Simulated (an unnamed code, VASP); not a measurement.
MgS in VASP and in the unnamed code

The input INCAR:

```
PREC = Accurate
ENCUT = 840
EDIFF = 1E-7
ISMEAR = 0
SIGMA = 0.1
LREAL = False
LASPH = True
NELM = 120
ALGO = Normal
ISIF = 3
LWAVE = False
LCHARG = False
GGA = PE
IBRION = 2
NSW = 90
EDIFFG = -0.04
GGA_COMPAT = False
NELMIN = 4
```

Contents of KPOINTS:

```
Automatic mesh
0
Gamma
  6 6 4
```

The input POSCAR:

```
MgS
1.0
    2.9532969200      0.0000000000      0.0000000000
   -1.4766484600      2.5576301600      0.0000000000
    0.0000000000      0.0000000000      6.0854177400
Mg S
1 1
Direct
    0.0000000000      0.0000000000      0.0000000000
    0.0000000000      0.0000000000      0.5000000000
```

Input for the unnamed code:

```yaml
crystal:
  lattice:
    - [2.95329692, 0.0, 0.0]
    - [-1.47664846, 2.55763016, 0.0]
    - [0.0, 0.0, 6.08541774]
  atoms:
    - { symbol: Mg, position: [0.0, 0.0, 0.0] }
    - { symbol: S, position: [0.0, 0.0, 0.5] }
basis:
  ecutwfc: 420
kpoints:
  mp_grid: { grid: [6, 6, 4] }
hamiltonian:
  xc: pbe
scf:
  occupations: { method: gaussian, width: 0.1 }
  lower_state_search: "off"
output:
  forces: true
  stress: true
  eigenvalues: true
relax:
  adjacent_minimum: "off"
  f_tol: 0.04
  max_steps: 70
  cell: { stress_tol: 0.4 }
```

Alike in both runs: task relaxation of cell and atoms; functional PBE; k mesh 6 × 6 × 4; occupations gaussian, width 0.1 eV; no spin polarisation.

```csv
,VASP,unnamed code
version,VASP 6.6.1,unnamed code
potentials or method,"VASP PAW PBE potentials, release 64 (Mg_sv, S), cutoff 840 eV","scalar-relativistic, plane waves, PAW"
valence electrons in the cell,16,16
```

```tsv
	VASP	unnamed code	unnamed code less VASP
relaxed volume (Å³/atom)	32.04	60.61	+28.572
relaxed length of the cell vector where the two differ most in proportion (Å)	4.084	5.609	+1.5250
```

One of these differences is far larger than is usual between the two programs; its cause wasn't traced.

The k mesh is coarse, so the values compare programs but aren't converged. Noted on VASP's run: the volume moved by over 15 %.

How long it took:

|  | VASP | unnamed code |
| --- | --- | --- |
| wall time | not given | 21 s |
| run on | 1 core | 1 thread |
| processor | Intel Xeon Platinum 8259CL (Skylake/Cascade Lake) | Intel Xeon 6975P-C (Granite Rapids) |
| launch command | `mpirun -np 1 vasp_std > vasp.out` | `dft run input.yaml --threads 1 --pin off --max-ram 2560MiB --backend cpu --events-out ev --progress --plain --runs-dir out` |

Each run was timed once on a host shared with other jobs, which can slow it. The unnamed code's time covers its whole relaxation, of 28 steps. The unnamed code was a development build.
